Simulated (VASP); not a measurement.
# SnO2 (P2_1) in VASP: single point with PBE+D3(BJ)

Aim: the single point of SnO2 with PBE+D3(BJ).

Everything below comes from runs of VASP 6.6.1. Logs are shortened: lines on timing, memory, paths and dates and some standing lists are left out, and cuts for length are marked.

**1. The cell of the first run**

It takes space group P2_1 (No. 4, monoclinic). The conventional cell has a = 3.211 Å, b = 10.337 Å, c = 3.211 Å, α = 90.00°, β = 120.00°, γ = 90.00°. Sn (site symmetry 1) has 6 O at 2.11 to 2.12 Å within 2.8 Å. O (site symmetry 1) has 3 Sn at 2.11 to 2.12 Å and 3 O at 2.75 Å within 2.8 Å. Within 2.8 Å of O (site symmetry 1) lie 3 Sn at 2.11 to 2.12 Å and 3 O at 2.75 Å.

**2. Single point, PBE+D3(BJ) (atoms displaced along several vibrational modes)**

The input, INCAR:

```
SYSTEM = SnO2
ALGO = Normal
EDIFF = 1E-6
ENCUT = 520
GGA = PE
ISIF = 2
ISMEAR = 0
IVDW = 12
LASPH = .TRUE.
LCHARG = .TRUE.
LELF = .TRUE.
LREAL = .FALSE.
LVHAR = .TRUE.
LWAVE = .FALSE.
NBANDS = 35
NELM = 100
PREC = Accurate
SIGMA = 0.05
```

The input, KPOINTS:

```
k-points
0
G
  12 12 4
  0 0 0
```

The input, POSCAR:

```
SnO2
1.0
    3.2112908149      0.0000000000      0.0000000000
   -1.6056454074      2.7810594246      0.0000000000
    0.0000000000      0.0000000000     10.3366770592
Sn O
2 4
Direct
   -0.1775525371     -0.2251405940      0.5000000000
    0.1775525371      0.2251405940      0.0000000000
    0.4868822423      0.1053626563      0.4018520904
    0.8464510910      0.5613040104      0.0981479096
    0.1535489090      0.4386959896      0.5981479096
    0.5131177577      0.8946373437      0.9018520904
```

Potentials or basis: VASP PAW PBE potentials, release 64 (Sn_d, O).

Started as:

```bash
cat potpaw_PBE.64/Sn_d/POTCAR potpaw_PBE.64/O/POTCAR > POTCAR
mpirun -np 1 vasp_std > vasp.out
```

OUTCAR:

```text
SYSTEM = SnO2
   EDIFF = 1E-6
   ENCUT = 520
   GGA = PE
   ISIF = 2
   ISMEAR = 0
   IVDW = 12
   LASPH = .TRUE.
   LREAL = .FALSE.
   NELM = 100
   PREC = Accurate
 IVDW          = 12

 ion  position               nearest neighbor table
   1  0.822  0.775  0.500-   5 2.11   3 2.11   3 2.11   5 2.11   5 2.12   3 2.12
   2  0.178  0.225  0.000-   4 2.11   6 2.11   6 2.11   4 2.11   4 2.12   6 2.12
   3  0.487  0.105  0.402-   1 2.11   1 2.11   1 2.12
   4  0.846  0.561  0.098-   2 2.11   2 2.11   2 2.12
   5  0.154  0.439  0.598-   1 2.11   1 2.11   1 2.12
   6  0.513  0.895  0.902-   2 2.11   2 2.11   2 2.12

  LATTYP: Found a hexagonal cell.
 ALAT       =     3.2112908149
 C/A-ratio  =     3.2188542412

  Lattice vectors:

 A1 = (   3.2112908149,   0.0000000000,   0.0000000000)
 A2 = (  -1.6056454074,   2.7810594246,   0.0000000000)
 A3 = (   0.0000000000,   0.0000000000,  10.3366770592)

Analysis of symmetry for initial positions (statically):
=====================================================================
 Subroutine PRICEL returns:
 Original cell was already a primitive cell.

 Routine SETGRP: Setting up the symmetry group for a
 hexagonal supercell.

 Subroutine GETGRP returns: Found  2 space group operations
 (whereof  1 operations were pure point group operations)
 out of a pool of 24 trial point group operations.

The static configuration has the point symmetry C_1 .
 The point group associated with its full space group is C_2 .

Analysis of symmetry for dynamics (positions and initial velocities):
=====================================================================
 Subroutine PRICEL returns:
 Original cell was already a primitive cell.

 Routine SETGRP: Setting up the symmetry group for a
 hexagonal supercell.

 Subroutine GETGRP returns: Found  2 space group operations
 (whereof  1 operations were pure point group operations)
 out of a pool of 24 trial point group operations.

The dynamic configuration has the point symmetry C_1 .
 The point group associated with its full space group is C_2 .

 Subroutine INISYM returns: Found  2 space group operations
 (whereof  1 operations are pure point group operations),
 and found     1 'primitive' translations

----------------------------------------------------------------------------------------

                                     Primitive cell

  volume of cell :      92.3147

  direct lattice vectors                    reciprocal lattice vectors
     3.211290815  0.000000000  0.000000000     0.311401258  0.179787600  0.000000000
    -1.605645407  2.781059425  0.000000000     0.000000000  0.359575200  0.000000000
     0.000000000  0.000000000 10.336677059     0.000000000  0.000000000  0.096742889

  length of vectors
     3.211290815  3.211290815 10.336677059     0.359575200  0.359575200  0.096742889

  position of ions in fractional coordinates (direct lattice)
     0.822447463  0.774859406  0.500000000
     0.177552537  0.225140594  0.000000000
     0.486882242  0.105362656  0.401852090
     0.846451091  0.561304010  0.098147910
     0.153548909  0.438695990  0.598147910
     0.513117758  0.894637344  0.901852090

  ion indices of the primitive-cell ions
   primitive index   ion index
                 1           1
                 2           2
                 3           3
                 4           4
                 5           5
                 6           6

----------------------------------------------------------------------------------------

 KPOINTS: k-points

Automatic generation of k-mesh.
 Grid dimensions read from file:
 generate k-points for:   12   12    4

 Generating k-lattice:

  Cartesian coordinates                     Fractional coordinates (reciprocal lattice)
     0.025950105  0.014982300  0.000000000     0.083333333  0.000000000  0.000000000
     0.000000000  0.029964600  0.000000000     0.000000000  0.083333333  0.000000000
     0.000000000  0.000000000  0.024185722     0.000000000  0.000000000  0.250000000

  Length of vectors
     0.029964600  0.029964600  0.024185722

  Shift w.r.t. Gamma in fractional coordinates (k-lattice)
     0.000000000  0.000000000  0.000000000

 Subroutine IBZKPT returns following result:
 ===========================================

 Found    222 irreducible k-points:

 Following reciprocal coordinates:
            Coordinates               Weight
  0.000000  0.000000  0.000000      1.000000
  0.083333  0.000000  0.000000      2.000000
  0.000000  0.083333  0.000000      2.000000
 -0.083333  0.083333  0.000000      2.000000
  0.166667  0.000000  0.000000      2.000000
  0.000000  0.166667  0.000000      2.000000
[... 16 lines left out ...]
  0.166667  0.083333  0.000000      2.000000
 -0.083333  0.250000  0.000000      2.000000
 [... further k-points ...]
   k-points           NKPTS =    222   k-points in BZ     NKDIM =    222   number of bands    NBANDS=     35
   number of dos      NEDOS =    301   number of ions     NIONS =      6
   total plane-waves  NPLWV =  46080
   dimension x,y,z NGX =    24 NGY =   24 NGZ =   80
   dimension x,y,z NGXF=    48 NGYF=   48 NGZF=  160
   ions per type =               2   4
   NGX,Y,Z   is equivalent  to a cutoff of  12.42, 12.42, 12.87 a.u.
   NGXF,Y,Z  is equivalent  to a cutoff of  24.85, 24.85, 25.73 a.u.
 SYSTEM =  SnO2
   PREC   = accura    normal or accurate (medium, high low for compatibility)
   ISTART =      0    job   : 0-new  1-cont  2-samecut
   ICHARG =      2    charge: 1-file 2-atom 10-const
   ISPIN  =      1    spin polarized calculation?
   LNONCOLLINEAR =      F non collinear calculations
   LSORBIT =      F    spin-orbit coupling
   LASPH  =      T    aspherical Exc in radial PAW
   ENCUT  =  520.0 eV  38.22 Ry    6.18 a.u.   5.97  5.97 19.22*2*pi/ulx,y,z
   NELM   =    100;   NELMIN=  2; NELMDL= -5     # of ELM steps
   EDIFF  = 0.1E-05   stopping-criterion for ELM
   LREAL  =      F    real-space projection
   EDIFFG = 0.1E-04   stopping-criterion for IOM
   NSW    =      0    number of steps for IOM
   IBRION =     -1    ionic relax: 0-MD 1-quasi-New 2-CG
   NFREE  =      0    steps in history (QN), initial steepest desc. (CG)
   ISIF   =      2    stress and relaxation
   ISYM   =      2    0-nonsym 1-usesym 2-fastsym
   POTIM  = 0.5000    time-step for ionic-motion
   TEBEG  =    0.0;   TEEND  =   0.0 temperature during run
   PSTRESS=    0.0 pullay stress
   NELECT =      52.0000    total number of electrons
   NUPDOWN=      -1.0000    fix difference up-down
   EMIN   =  10.00;   EMAX   =-10.00  energy-range for DOS
   EFERMI =   0.00;   METHOD = LEGACY
   ISMEAR =     0;   SIGMA  =   0.05  broadening in eV -4-tet -1-fermi 0-gaus
   EFERMI_NEDOS =   21; number of points for ismear=-14 and -15
   IALGO  =     38    algorithm
   IMIX   =      4    mixing-type and parameters
     AMIX     =   0.40;   BMIX     =  1.00
     AMIX_MAG =   1.60;   BMIX_MAG =  1.00
  volume/ion in A,a.u.               =      15.39       103.83
  Fermi-wavevector in a.u.,A,eV,Ry     =   1.352028  2.554962 24.871171  1.827980
  Thomas-Fermi vector in A             =   2.479401
   LORBIT       =      0    0 simple, 1 ext, 2 COOP (PROOUT), +10 PAW based schemes
   GGA     = PE    functional components
   LHFCALC =     F    Hartree Fock is set to
   AEXX    =    0.0000 exact exchange contribution
   IVDW    =    12    specifies the selected vdW correction
   LEPSILON=     F    determine dielectric tensor
   LRPA    =     F    only Hartree local field effects (RPA)
 non-spin polarized calculation
 Gauss-broadening in eV      SIGMA  =   0.05
  energy-cutoff  :      520.00
  volume of cell :       92.31
 maximum number of plane-waves:      2520
   NGX = 11   NGY = 11   NGZ = 39

 number of electron      51.9999992 magnetization

 Free energy of the ion-electron system (eV)
  ---------------------------------------------------
  ext. energy  EPLUGINS =         0.00000000
  ---------------------------------------------------
  free energy    TOTEN  =       -36.36312623 eV

  energy without entropy =      -36.36312623  energy(sigma->0) =      -36.36312623

 E-fermi :   2.8948     XC(G=0):  -9.5417

 val. band max:        2.5820622173   @ k =  -0.4167   0.2500   0.0000
 cond. band min:       4.7655565333   @ k =   0.0000   0.0000   0.0000
 fundamental gap:      2.1834943161
 Fermi energy:         2.8947669759

 k-point     1 :       0.0000    0.0000    0.0000
  band No.  band energies     occupation
      1     -17.4050      2.00000
      2     -17.4044      2.00000
      3     -17.1763      2.00000
      4     -17.1763      2.00000
      5     -17.1761      2.00000
      6     -17.1761      2.00000
[... 27 lines left out ...]
     34      13.8904      0.00000
     35      13.9165      0.00000

 k-point     2 :       0.0833    0.0000    0.0000
  band No.  band energies     occupation
      1     -17.3773      2.00000
      2     -17.3769      2.00000
      3     -17.2333      2.00000
      4     -17.2328      2.00000
      5     -17.1608      2.00000
      6     -17.1608      2.00000
[... 27 lines left out ...]
     34      14.0460      0.00000
     35      14.0559      0.00000

 k-point     3 :       0.0000    0.0833    0.0000
  band No.  band energies     occupation
      1     -17.3773      2.00000
      2     -17.3769      2.00000
      3     -17.2332      2.00000
      4     -17.2328      2.00000
      5     -17.1609      2.00000
      6     -17.1608      2.00000
[... 27 lines left out ...]
     34      14.0424      0.00000
     35      14.0686      0.00000
[... 723 lines left out ...]
 k-point    23 :       0.1667    0.0833    0.0000
  band No.  band energies     occupation
      1     -17.5265      2.00000
      2     -17.5247      2.00000
      3     -17.2640      2.00000
      4     -17.2637      2.00000
      5     -17.0847      2.00000
      6     -17.0846      2.00000
[... 27 lines left out ...]
     34      14.2512      0.00000
     35      14.5695      0.00000

 k-point    24 :      -0.0833    0.2500    0.0000
  band No.  band energies     occupation
      1     -17.5267      2.00000
      2     -17.5247      2.00000
      3     -17.2642      2.00000
      4     -17.2640      2.00000
      5     -17.0843      2.00000
      6     -17.0842      2.00000
[... 27 lines left out ...]
     34      14.2350      0.00000
     35      14.5651      0.00000

 [... further k-points ...]

------------------------ aborting loop because EDIFF is reached ----------------------------------------

 Edisp (eV)   -0.98759

 E8    (eV) :    -0.3866

  FORCE on cell =-STRESS in cart. coord.  units (eV):
  Direction    XX          YY          ZZ          XY          YZ          ZX
  --------------------------------------------------------------------------------------
  -------------------------------------------------------------------------------------
  Total       0.51753     0.63490    -0.58287     0.06833     0.00000     0.00000
  in kB       8.98197    11.01902   -10.11610     1.18598     0.00000     0.00000
  external pressure =        3.29 kB  Pullay stress =        0.00 kB

 VOLUME and BASIS-vectors are now :
 -----------------------------------------------------------------------------
  energy-cutoff  :      520.00
  volume of cell :       92.31
      direct lattice vectors                 reciprocal lattice vectors
     3.211290815  0.000000000  0.000000000     0.311401258  0.179787600  0.000000000
    -1.605645407  2.781059425  0.000000000     0.000000000  0.359575200  0.000000000
     0.000000000  0.000000000 10.336677059     0.000000000  0.000000000  0.096742889

 POSITION                                       TOTAL-FORCE (eV/Angst)
 -----------------------------------------------------------------------------------
      1.39697      2.15493      5.16834        -0.038163     -0.116111     -0.005989
      0.20868      0.62613      0.00000         0.038163      0.116111     -0.005989
      1.39435      0.29302      4.15382         0.010768      0.045133     -0.099109
      1.81695      1.56102      1.01452        -0.020757     -0.037339      0.105099
     -0.21130      1.22004      6.18286         0.020757      0.037339      0.105099
      0.21130      2.48804      9.32215        -0.010768     -0.045133     -0.099109
 -----------------------------------------------------------------------------------
    total drift:                               -0.000000     -0.000000      0.000063

  FREE ENERGIE OF THE ION-ELECTRON SYSTEM (eV)
  ---------------------------------------------------
  free  energy   TOTEN  =       -37.3507178054 eV

  energy  without entropy=      -37.3507178054  energy(sigma->0) =      -37.35071781
```

Wall time 5.6 min (1 thread of AMD EPYC 9R45 (Zen 5), shared host); peak memory 0.59 GiB.

What came out:

| Property | Result |
| --- | --- |
| Free energy | -37.3507 eV |
| Pressure | 0.3 GPa |
| Largest force | 0.122 eV/Å |
| Band gap on the k mesh | 2.18 eV (least direct gap 2.49 eV) |
| Dispersion energy per atom | -0.165 eV |

Forces in eV/Å, atoms in the order of the input:
```
Sn  -0.038 -0.116 -0.006
Sn   0.038  0.116 -0.006
O    0.011  0.045 -0.099
O   -0.021 -0.037  0.105
O    0.021  0.037  0.105
O   -0.011 -0.045 -0.099
```

Stress tensor (GPa, compression positive):
```
 0.90  0.12  0.00
 0.12  1.10  0.00
 0.00  0.00 -1.01
```

Caveat: the cell differs from its parent crystal (atoms displaced along several vibrational modes); spin-orbit coupling is left out, which moves the levels of the heavy elements.
